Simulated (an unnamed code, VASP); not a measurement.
One calculation of Ge, two programs

```
Ge
1.0
     0.00000    2.88048   -2.88048
    -2.88048    0.00000    2.88048
     5.76095    5.76095    5.76095
Ge
6
Direct
  0.33333 0.66667 0.20833
  0.66667 0.33333 0.54167
  0.00000 0.00000 0.87500
  0.00000 0.00000 0.12500
  0.33333 0.66667 0.45833
  0.66667 0.33333 0.79167
```

Alike in both runs: task single point; functional PBE; k mesh 9 × 9 × 3; occupations fermi-dirac, width 0.02 eV; no spin polarisation.

|  | VASP | unnamed code |
| --- | --- | --- |
| version | VASP 6.6.1 | unnamed code |
| potentials or method | VASP PAW PBE potentials, release 64 (Ge_d), cutoff 520 eV | all-electron LAPW, scalar-relativistic |

```csv
,VASP,unnamed code,unnamed code less VASP
pressure (GPa),0.0,0.0,+0.05
```

The unnamed code ran all-electron here, and VASP with PAW potentials.

How long it took:

|  | VASP | unnamed code |
| --- | --- | --- |
| wall time | not given | 20 s |
| run on | 1 core | 2 threads |
| processor | Intel Xeon 8259CL | Intel Xeon 6975P-C (Granite Rapids) |
| launch command | `mpirun -np 1 vasp_std > vasp.out` | `dft run input.yaml --threads 2 --pin off --max-ram 4096MiB --backend cpu --events-out ev --progress --plain --runs-dir out` |

Each time is that of a single run on a shared host, so it is rough. A time includes anything else that the run computed. The unnamed code was a development build. These times show the scale of the cost.
